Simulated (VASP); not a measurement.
# AlAs: single point with PBE+D3(BJ)

The system is AlAs, a slab with vacuum.

```
CELL_PARAMETERS angstrom
4.03816 0.00000 0.00000
-2.01908 3.49715 0.00000
0.00000 0.00000 18.41728
ATOMIC_POSITIONS crystal
Al 0.33333 0.66667 0.26924
Al 0.55556 0.77778 0.48798
As 0.66667 0.33333 0.24434
As 0.22222 0.11111 0.46308
```

This cell differs from its parent crystal: layers slid over each other.

```json
{"Program": "VASP 6.6.1", "Task": "single point", "Functional": "PBE", "Dispersion": "D3(BJ)", "Potentials or basis": "VASP PAW PBE potentials, release 64 (Al, As)", "Cutoff": "400 eV", "k mesh": "9 × 9 × 1", "Occupations": "gaussian, width 0.05 eV", "Spin": "no spin polarisation"}
```

The largest force is 0.147 eV/Å and the band gap on the k mesh is 0.98 eV (least direct gap 1.02 eV). The dispersion energy per atom is -0.184 eV.

Forces in eV/Å, atoms in the order of the input:
```
Al  -0.041 -0.024  0.130
Al   0.045  0.026  0.004
As   0.080  0.046 -0.023
As  -0.083 -0.048 -0.111
```

Levels at points of the mesh, in eV from the valence-band top:
```tsv
k point	band 5	band 6	band 7	band 8	band 9	band 10	band 11	band 12
(0.00, 0.00, 0.00)	-1.34	-1.32	-0.57	-0.56	0.98	1.95	3.01	3.97
```

It took 4.1 min on 1 thread of Intel Xeon 8481C, with other jobs on the host, peak memory 0.32 GiB.

Caveat: the cell differs from its parent crystal (layers slid over each other).
